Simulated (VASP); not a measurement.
A run of VASP 6.6.1 is set up as follows.

INCAR

```
SYSTEM = GaAs
  PREC = Accurate
  ENCUT = 400
  EDIFF = 1E-6
  ISMEAR = -4
  SIGMA = 0.05
  LREAL = .False.
  LASPH = .True.
  NELM = 120
  ALGO = Normal
  ISIF = 2
  LWAVE = .False.
  LCHARG = .False.
  LDIPOL = .True.
  IDIPOL = 3
  DIPOL = 0.5 0.5 0.267
  GGA = PE
  IVDW = 12
  NBANDS = 16
  ISYM = 0
  GGA_COMPAT = .False.
  NELMDL = -8
```

KPOINTS

```
Automatic mesh
0
Gamma
  9 9 1
  0 0 0
```

The input POSCAR:

```
GaAs
1.0
    4.0241507618      0.0000000000      0.0000000000
   -2.0120753809      3.4850167884      0.0000000000
    0.0000000000      0.0000000000     16.0876031795
Ga As
1 1
Direct
    0.3333333333      0.6666666667      0.2851638699
    0.6666666667      0.3333333333      0.2486386540
```

Potentials or basis: VASP PAW PBE potentials, release 64 (Ga_d, As).

The run is started by

```sh
$ cat potpaw_PBE.64/Ga_d/POTCAR potpaw_PBE.64/As/POTCAR > POTCAR
$ mpirun -np 1 vasp_std > vasp.out
```

(1) Estimate the largest force.

(2) Estimate the dispersion energy per atom.

(3) What does it give for the band gap on the k mesh?

Answers

(1) 0.013 eV/Å.

(2) -0.133 eV.

(3) 1.22 eV (least direct gap 1.31 eV).

Time and hardware: the PBE+D3(BJ) single point behind this (2 atoms in its input) took 3.1 min of wall time on one MPI rank of Intel Xeon 8481C. The host was shared, so the time is rough.
